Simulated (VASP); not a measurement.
# La2O3 (P-3m1) in VASP: a series of runs

La2O3 is run at these levels: r2SCAN, PBEsol; tasks: relaxation of cell and atoms, single point.

Program: VASP 6.6.1. These are calculated values, not measurements. Logs are shortened: lines on timing, memory, paths and dates and some standing lists are left out, and cuts for length are marked.

## (1) The cell of the first run

It takes space group P-3m1 (No. 164, trigonal). The conventional cell has a = 3.931 Å, b = 3.931 Å, c = 6.112 Å, α = 90.00°, β = 90.00°, γ = 120.00°. La (site symmetry 3m) has 7 O at 2.36 to 2.72 Å within 3.1 Å. O (site symmetry -3m) has 6 La at 2.72 Å and 6 O at 3.14 Å within 3.6 Å. O (site symmetry 3m) has 4 La at 2.36 to 2.44 Å and 6 O at 2.89 to 3.14 Å within 3.2 Å.

## (2) Relaxation of cell and atoms, r2SCAN

Contents of POSCAR:

```
La2O3
1.0
    3.9307778780      0.0000000000      0.0000000000
   -1.9653889390      3.4041534990      0.0000000000
    0.0000000000      0.0000000000      6.1119535200
La O
2 3
Direct
    0.3333333333      0.6666666667      0.2462356800
    0.6666666667      0.3333333333      0.7537643200
    0.0000000000      0.0000000000      0.0000000000
    0.3333333333      0.6666666667      0.6458906500
    0.6666666667      0.3333333333      0.3541093500
```

Contents of INCAR.step1:

```
PREC = Accurate
ENCUT = 600
ISMEAR = -1
SIGMA = 0.05
LREAL = False
LASPH = True
NELM = 60
GGA = PE
ALGO = Normal
EDIFF = 1E-4
LWAVE = True
LCHARG = False
```

Contents of INCAR.step2:

```
PREC = Accurate
ENCUT = 600
EDIFF = 1E-6
ISMEAR = -1
SIGMA = 0.05
LREAL = False
LASPH = True
NELM = 60
ALGO = Normal
ISIF = 3
LWAVE = False
LCHARG = False
METAGGA = R2SCAN
LMIXTAU = True
IBRION = 2
NSW = 60
EDIFFG = -0.01
ISTART = 1
```

Contents of KPOINTS:

```
Automatic mesh
0
Gamma
  8 8 5
```

Potentials or basis: VASP PAW PBE potentials, release 64 (La, O).

Command:

```
$ cat potpaw_PBE.64/La/POTCAR potpaw_PBE.64/O/POTCAR > POTCAR
$ cp INCAR.step1 INCAR
$ mpirun -np 1 vasp_std > vasp.out
$ cp INCAR.step2 INCAR
$ mpirun -np 1 vasp_std > vasp.out
```

OUTCAR:

```text
PREC = Accurate
   ENCUT = 600
   EDIFF = 1E-6
   ISMEAR = -1
   LREAL = False
   LASPH = True
   NELM = 60
   ISIF = 3
   METAGGA = R2SCAN
   IBRION = 2
   NSW = 60
   EDIFFG = -0.01
   ISTART = 1

 ion  position               nearest neighbor table
   1  0.333  0.667  0.246-   5 2.36   5 2.36   5 2.36   4 2.44   3 2.72   3 2.72   3 2.72
   2  0.667  0.333  0.754-   4 2.36   4 2.36   4 2.36   5 2.44   3 2.72   3 2.72   3 2.72
   3  0.000  0.000  0.000-   1 2.72   2 2.72   2 2.72   1 2.72   2 2.72   1 2.72
   4  0.333  0.667  0.646-   2 2.36   2 2.36   2 2.36   1 2.44
   5  0.667  0.333  0.354-   1 2.36   1 2.36   1 2.36   2 2.44

  LATTYP: Found a hexagonal cell.
 ALAT       =     3.9307778780
 C/A-ratio  =     1.5548966921

  Lattice vectors:

 A1 = (   3.9307778780,   0.0000000000,   0.0000000000)
 A2 = (  -1.9653889390,   3.4041534990,   0.0000000000)
 A3 = (   0.0000000000,   0.0000000000,   6.1119535200)

Analysis of symmetry for initial positions (statically):
=====================================================================
 Subroutine PRICEL returns:
 Original cell was already a primitive cell.

 Routine SETGRP: Setting up the symmetry group for a
 hexagonal supercell.

 Subroutine GETGRP returns: Found 12 space group operations
 (whereof 12 operations were pure point group operations)
 out of a pool of 24 trial point group operations.

The static configuration has the point symmetry D_3d.

Analysis of symmetry for dynamics (positions and initial velocities):
=====================================================================
 Subroutine PRICEL returns:
 Original cell was already a primitive cell.

 Routine SETGRP: Setting up the symmetry group for a
 hexagonal supercell.

 Subroutine GETGRP returns: Found 12 space group operations
 (whereof 12 operations were pure point group operations)
 out of a pool of 24 trial point group operations.

The dynamic configuration has the point symmetry D_3d.

 Subroutine INISYM returns: Found 12 space group operations
 (whereof 12 operations are pure point group operations),
 and found     1 'primitive' translations

----------------------------------------------------------------------------------------

                                     Primitive cell

  volume of cell :      81.7839

  direct lattice vectors                    reciprocal lattice vectors
[... 95 lines left out ...]
   EDIFFG = -.1E-01   stopping-criterion for IOM
   NSW    =     60    number of steps for IOM
   IBRION =      2    ionic relax: 0-MD 1-quasi-New 2-CG
   NFREE  =      1    steps in history (QN), initial steepest desc. (CG)
   ISIF   =      3    stress and relaxation
   ISYM   =      2    0-nonsym 1-usesym 2-fastsym
   POTIM  = 0.5000    time-step for ionic-motion
   TEBEG  =    0.0;   TEEND  =   0.0 temperature during run
   PSTRESS=    0.0 pullay stress
   NELECT =      40.0000    total number of electrons
   NUPDOWN=      -1.0000    fix difference up-down
   EMIN   =  10.00;   EMAX   =-10.00  energy-range for DOS
   EFERMI =   0.00;   METHOD = LEGACY
   ISMEAR =    -1;   SIGMA  =   0.05  broadening in eV -4-tet -1-fermi 0-gaus
   EFERMI_NEDOS =   21; number of points for ismear=-14 and -15
   IALGO  =     38    algorithm
   IMIX   =      4    mixing-type and parameters
     AMIX     =   0.40;   BMIX     =  1.00
     AMIX_MAG =   1.60;   BMIX_MAG =  1.00
  volume/ion in A,a.u.               =      16.36       110.38
  Fermi-wavevector in a.u.,A,eV,Ry     =   1.289849  2.437462 22.636161  1.663711
  Thomas-Fermi vector in A             =   2.421717
   LORBIT       =      0    0 simple, 1 ext, 2 COOP (PROOUT), +10 PAW based schemes
   METAGGA = R2SCAN    functional components
   LHFCALC =     F    Hartree Fock is set to
   AEXX    =    0.0000 exact exchange contribution
   IVDW    =     0    specifies the selected vdW correction
   LEPSILON=     F    determine dielectric tensor
   LRPA    =     F    only Hartree local field effects (RPA)
 conjugate gradient relaxation of ions
 non-spin polarized calculation
  energy-cutoff  :      600.00
  volume of cell :       81.78
 maximum number of plane-waves:      2749
 NGX is ok and might be reduce to    32

--------------------------------------- Ionic step        1  -------------------------------------------

 number of electron      40.0000000 magnetization

 Free energy of the ion-electron system (eV)
  ---------------------------------------------------
  ext. energy  EPLUGINS =         0.00000000
  ---------------------------------------------------
  free energy    TOTEN  =       -96.06734276 eV

  energy without entropy =      -96.06734276  energy(sigma->0) =      -96.06734276

------------------------ aborting loop because EDIFF is reached ----------------------------------------

  FORCE on cell =-STRESS in cart. coord.  units (eV):
  Direction    XX          YY          ZZ          XY          YZ          ZX
  --------------------------------------------------------------------------------------
  -------------------------------------------------------------------------------------
  Total       -0.0017301     -0.0017301      0.0568465      0.0000000      0.0000000      0.0000000
  in kB       -0.0338935     -0.0338935      1.1136441      0.0000000      0.0000000      0.0000000
  external PRESSURE =       0.3486190 kB  Pullay stress =       0.0000000 kB
[... 104 lines left out ...]
--------------------------------------- Ionic step        4  -------------------------------------------

 number of electron      39.9999999 magnetization

 Free energy of the ion-electron system (eV)
  ---------------------------------------------------
  ext. energy  EPLUGINS =         0.00000000
  ---------------------------------------------------
  free energy    TOTEN  =       -96.06740222 eV

  energy without entropy =      -96.06740222  energy(sigma->0) =      -96.06740222

 E-fermi :   6.8605     XC(G=0): -11.1007

 val. band max:        5.6853074672   @ k =   0.2500   0.2500   0.4000
 cond. band min:      10.0045544540   @ k =   0.3750   0.2500   0.0000
 fundamental gap:      4.3192469868
 Fermi energy:         6.8605345595

 k-point     1 :       0.0000    0.0000    0.0000
  band No.  band energies     occupation
      1     -25.0106      2.00000
      2     -24.7553      2.00000
      3     -12.1015      2.00000
      4     -10.9758      2.00000
      5     -10.4657      2.00000
      6      -8.0022      2.00000
[... 637 lines left out ...]
     23      11.1983      0.00000
     24      11.5163      0.00000

 [... further k-points ...]
[... 5 lines left out ...]
  --------------------------------------------------------------------------------------
  -------------------------------------------------------------------------------------
  Total        0.0172987      0.0172987     -0.0036561      0.0000000      0.0000000      0.0000000
  in kB        0.3388013      0.3388013     -0.0716054      0.0000000      0.0000000      0.0000000
  external PRESSURE =       0.2019990 kB  Pullay stress =       0.0000000 kB
[... 20 lines left out ...]
  FREE ENERGIE OF THE ION-ELECTRON SYSTEM (eV)
  ---------------------------------------------------
  free  energy   TOTEN  =       -96.0674022221 eV

  energy  without entropy=      -96.0674022221  energy(sigma->0) =      -96.06740222

 reached required accuracy - stopping structural energy minimisation
```

Wall time 6.8 min (1 thread of Intel Xeon 6975P-C (Granite Rapids), shared host); peak memory 0.3 GiB.

What came out:

- Free energy: -96.0674 eV
- Relaxed volume: 16.36 Å³/atom
- Relaxed cell: a = 3.930 Å, b = 3.930 Å, c = 6.117 Å, α = 90.00°, β = 90.00°, γ = 120.00°
- Space group after relaxing (to 0.1 Å): P-3m1 (No. 164)
- Energy gained by relaxing: 0.0 meV/atom
- Ionic steps: 4
- Pressure after relaxing: 0.0 GPa
- Band gap on the k mesh: 4.32 eV (least direct gap 4.47 eV)

Final structure:
```xyz
5
Lattice="3.9296 0.0000 0.0000 -1.9648 3.4031 0.0000 0.0000 0.0000 6.1172" Properties=species:S:1:pos:R:3 pbc="T T T"
La    0.0000    2.2688    1.5053
La    1.9648    1.1344    4.6119
O     3.9296    0.0000    0.0000
O     0.0000    2.2688    3.9526
O     1.9648    1.1344    2.1646
```

Levels at points of the mesh, in eV from the valence-band top:
```csv
k point,band 16,band 17,band 18,band 19,band 20,band 21,band 22,band 23,band 24
"(0.00, 0.00, 0.00)",-2.09,-1.62,-0.35,-0.35,-0.09,4.83,5.16,5.16,5.80
"(0.50, 0.00, 0.00)",-0.72,-0.71,-0.64,-0.39,-0.27,4.34,5.30,5.82,5.86
```

Caveat: the PAW data sets were made with another functional, which shifts forces and pressure a little; spin-orbit coupling is left out, which moves the levels of the heavy elements. A k mesh can miss the band edges.

## (3) Single point, PBEsol, non-collinear spin, zero start, spin-orbit coupling

Contents of INCAR:

```
  PREC = Accurate
  ENCUT = 520
  EDIFF = 1E-7
  ISMEAR = -1
  SIGMA = 0.05
  LREAL = False
  LASPH = True
  NELM = 150
  ALGO = Normal
  ISIF = 2
  LWAVE = False
  LCHARG = False
  LNONCOLLINEAR = True
  MAGMOM = 0 0 0 0 0 0 0 0 0 0 0 0 0 0 0
  LORBIT = 11
  LSORBIT = True
  GGA_COMPAT = False
  LORBMOM = True
  LMAXMIX = 6
  GGA = PS
  NBANDS = 55
```

KPOINTS is that of step 2.

POSCAR is that of step 2.

Potentials or basis: VASP PAW PBE potentials, release 64 (La, O).

Command:

```
$ cat potpaw_PBE.64/La/POTCAR potpaw_PBE.64/O/POTCAR > POTCAR
$ mpirun -np 1 vasp_ncl > vasp.out
```

It took 23 min on 1 thread of Intel Xeon Platinum 8488C (Sapphire Rapids), shared host; peak memory 0.55 GiB.

The run converged. Its results:

| Item | Value |
| --- | --- |
| Free energy | -44.2689 eV |
| Pressure | -3.2 GPa |
| Largest force | 0.101 eV/Å |
| Net moment | 0.00 μB per cell |
| Valence electrons inside the program's atomic spheres | La 8.61; O 4.91, 5.01 (each value once) |

Forces on the atoms (eV/Å):
```
La   0.000  0.000  0.101
La   0.000  0.000 -0.101
O    0.000  0.000  0.000
O    0.000  0.000 -0.005
O    0.000  0.000  0.005
```

Stress tensor (GPa, compression positive):
```
-3.35  0.00  0.00
 0.00 -3.35  0.00
 0.00  0.00 -2.96
```

Moments on the atoms (μB; x, y, z):
```
La  0.00 0.00 0.00
La  0.00 0.00 0.00
O   0.00 0.00 0.00
O   0.00 0.00 0.00
O   0.00 0.00 0.00
```

Caveat: the cell stands under tension; the PAW data sets were made with another functional, which shifts forces and pressure a little.
